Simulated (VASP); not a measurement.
A run of VASP 6.6.1 is set up as follows.

Contents of INCAR:

```
PREC = Accurate
ENCUT = 600
EDIFF = 1E-7
ISMEAR = 0
SIGMA = 0.1
LREAL = False
LASPH = True
NELM = 60
ALGO = Normal
ISIF = 3
LWAVE = False
LCHARG = False
GGA = PE
IBRION = 2
NSW = 90
EDIFFG = -0.02
```

The input KPOINTS:

```
Automatic mesh
0
Gamma
  16 16 16
```

The input POSCAR:

```
Rh
1.0
    0.0000000000      1.9178870370      1.9178870370
    1.9178870370      0.0000000000      1.9178870370
    1.9178870370      1.9178870370      0.0000000000
Rh
1
Direct
    0.0000000000      0.0000000000      0.0000000000
```

Potentials or basis: VASP PAW PBE potentials, release 64 (Rh_pv).

The run is started by

```sh
$ cat potpaw_PBE.64/Rh_pv/POTCAR > POTCAR
$ mpirun -np 1 vasp_std > vasp.out
```

Task: Estimate the relaxed volume.

Result: 14.04 Å³/atom.

Task: Estimate the space group after relaxing (to 0.1 Å).

Result: Fm-3m (No. 225).

Task: Estimate the relaxed cell.

Result: a = 2.708 Å, b = 2.708 Å, c = 2.708 Å, α = 60.00°, β = 60.00°, γ = 60.00°.

Task: Estimate the band gap on the k mesh.

Result: Zero (an odd number of electrons rules out a gap without spin polarisation).

Final structure:
```
Rh
1.0
     0.00000    1.91492    1.91492
     1.91492    0.00000    1.91492
     1.91492    1.91492    0.00000
Rh
1
Direct
  0.00000 0.00000 0.00000
```

Time and hardware: the PBE cell relaxation behind this needed 20 s (wall time) on one MPI rank of Intel Xeon 6975P-C (Granite Rapids). The host was shared with other jobs, which can slow a run.
